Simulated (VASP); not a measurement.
A run of VASP 6.6.1 is set up as follows.

File INCAR:

```
SYSTEM = FeO
PREC = Accurate
ENCUT = 520
EDIFF = 1E-7
ISMEAR = 0
SIGMA = 0.02
LREAL = .FALSE.
LASPH = .TRUE.
NELM = 150
ALGO = Normal
ISIF = 2
LWAVE = .FALSE.
LCHARG = .FALSE.
LMAXMIX = 4
LDAU = .TRUE.
LDAUTYPE = 2
LDAUL = 2 -1
LDAUU = 5.3 0
LDAUJ = 0 0
LDAUPRINT = 1
GGA = PE
NBANDS = 22
```

Contents of KPOINTS:

```
Automatic mesh
0
G
  10 10 6
  0 0 0
```

Contents of POSCAR:

```
FeO
1.0
    3.0889798987      0.0000000000      0.0000000000
    1.5416174813      2.7176588678      0.0000000000
    0.1400207057      0.2375401729      5.3369497776
Fe O
2 2
Direct
    0.5000000000      0.5000000000      0.0000000000
    0.5000000000      0.5000000000      0.5000000000
    0.1637630000      0.1709330000      0.2557010000
    0.8362370000      0.8290670000      0.7442990000
```

Potentials or basis: VASP PAW PBE potentials, release 64 (Fe, O).

Launch:

```bash
$ cat potpaw_PBE.64/Fe/POTCAR potpaw_PBE.64/O/POTCAR > POTCAR
$ mpirun -np 1 vasp_std > vasp.out
```

(1) Estimate the pressure.

(2) Predict the band gap on the k mesh.

Results:

(1) -26.6 GPa.

(2) 2.49 eV.

Caveat: the cell stands under tension; the run has no spin polarisation.

The PBE+U single point behind this (4 atoms in its input) took 11 min on one MPI rank of AMD EPYC 7R43 (Zen 3). The host was shared with other jobs.
